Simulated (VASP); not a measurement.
A run of VASP 6.6.1 is set up as follows.

File INCAR:

```
SYSTEM = GaN
PREC = Accurate
ENCUT = 600
EDIFF = 1E-6
ISMEAR = 0
SIGMA = 0.02
LREAL = .FALSE.
LASPH = .TRUE.
NELM = 120
ALGO = Normal
ISIF = 2
LWAVE = .FALSE.
LCHARG = .TRUE.
GGA = CA
LELF = .TRUE.
LVHAR = .TRUE.
NBANDS = 16
GGA_COMPAT = .FALSE.
```

The input KPOINTS:

```
regular mesh
0
G
  10 10 10
  0 0 0
```

Contents of POSCAR:

```
GaN
1.0
    0.0000000000      2.2277008239      2.2277008239
    2.2277008239      0.0000000000      2.2277008239
    2.2277008239      2.2277008239      0.0000000000
Ga N
1 1
Direct
    0.0000000000      0.0000000000      0.0000000000
    0.2500000000      0.2500000000      0.2500000000
```

Potentials or basis: VASP PAW LDA potentials, release 64 (Ga_d, N).

Command:

```console
$ cat potpaw_LDA.64/Ga_d/POTCAR potpaw_LDA.64/N/POTCAR > POTCAR
$ mpirun -np 1 vasp_std > vasp.out
```

Task: What does it give for the band gap on the k mesh?

Result: 1.97 eV.

Task: Estimate the pressure.

Result: 1.0 GPa.

Run time: the LDA single point behind this (2 atoms in its input) took 39 s on one MPI rank of Intel Xeon 8481C. The host was shared with other jobs.
